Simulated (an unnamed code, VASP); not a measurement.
## Hg3P2 in VASP and in the unnamed code

INCAR

```
ALGO = Normal ; EDIFF = 1E-7
EDIFFG = -0.01 ; ENCUT = 550
GGA = PE ; GGA_COMPAT = F
IBRION = 2 ; ISIF = 3
ISMEAR = 0 ; LASPH = T
LCHARG = F ; LREAL = F
LWAVE = F ; NELM = 120
NELMIN = 4 ; NSW = 100
PREC = Accurate ; SIGMA = 0.01
```

The input KPOINTS:

```
k-points
0
Gamma
  6 6 8
```

Contents of POSCAR:

```
Hg3P2
1.0
    8.2192786285      0.0000000000      0.0000000000
   -4.1096393142      7.1181040930      0.0000000000
    0.0000000000      0.0000000000      4.8879954566
Hg P
3 2
Direct
    0.5000000000      0.0000000000      0.0000000000
    0.0000000000      0.5000000000      0.0000000000
    0.5000000000      0.5000000000      0.0000000000
    0.3333333333      0.6666666667      0.0000000000
    0.6666666667      0.3333333333      0.0000000000
```

Input for the unnamed code:

```yaml
crystal:
  lattice:
    - [8.2192786285, 0.0, 0.0]
    - [-4.1096393142, 7.118104093, 0.0]
    - [0.0, 0.0, 4.8879954566]
  atoms:
    - { symbol: Hg, position: [0.5, 0.0, 0.0] }
    - { symbol: Hg, position: [0.0, 0.5, 0.0] }
    - { symbol: Hg, position: [0.5, 0.5, 0.0] }
    - { symbol: P, position: [0.3333333333, 0.6666666667, 0.0] }
    - { symbol: P, position: [0.6666666667, 0.3333333333, 0.0] }
basis:
  ecutwfc: 420
kpoints:
  mp_grid: { grid: [6, 6, 8] }
hamiltonian:
  xc: pbe
scf:
  occupations: { method: gaussian, width: 0.01 }
output:
  forces: true
  stress: true
  eigenvalues: true
relax:
  adjacent_minimum: "off"
  f_tol: 0.01
  max_steps: 80
  cell: { stress_tol: 0.05 }
```

Alike in both runs: task relaxation of cell and atoms; functional PBE; k mesh 6 × 6 × 8; occupations gaussian, width 0.01 eV; no spin polarisation.

```csv
,VASP,unnamed code
version,VASP 6.6.1,unnamed code
potentials or method,"VASP PAW PBE potentials, release 64 (Hg_sv_GW, P)","scalar-relativistic, plane waves, PAW"
plane-wave cutoff (eV),550,420
valence electrons in the cell,70,70
```

|  | VASP | unnamed code | unnamed code less VASP |
| --- | --- | --- | --- |
| gap on the k mesh at the Fermi level, each at its own relaxed structure (eV) | none | none | - |
| relaxed volume (Å³/atom) | 57.94 | 68.09 | +10.155 |
| relaxed length of the cell vector where the two differ most in proportion (Å) | 4.937 | 5.823 | +0.8861 |

A gap of «none» marks a metal or a gap that the smearing closes. One of these differences is far larger than is usual between the two programs; its cause wasn't traced.

Neither program's run includes spin-orbit coupling.

Time and hardware:

- unnamed code: 5.7 min of wall time on 1 thread of an Arm Neoverse V1, started by `dft run input.yaml --threads 1 --pin off --max-ram 2560MiB --backend cpu --events-out ev --progress --plain --runs-dir out`.

Each time is that of a single run on a shared host, so it is rough. The unnamed code's time covers its whole relaxation, of 14 steps. The unnamed code was a development build.
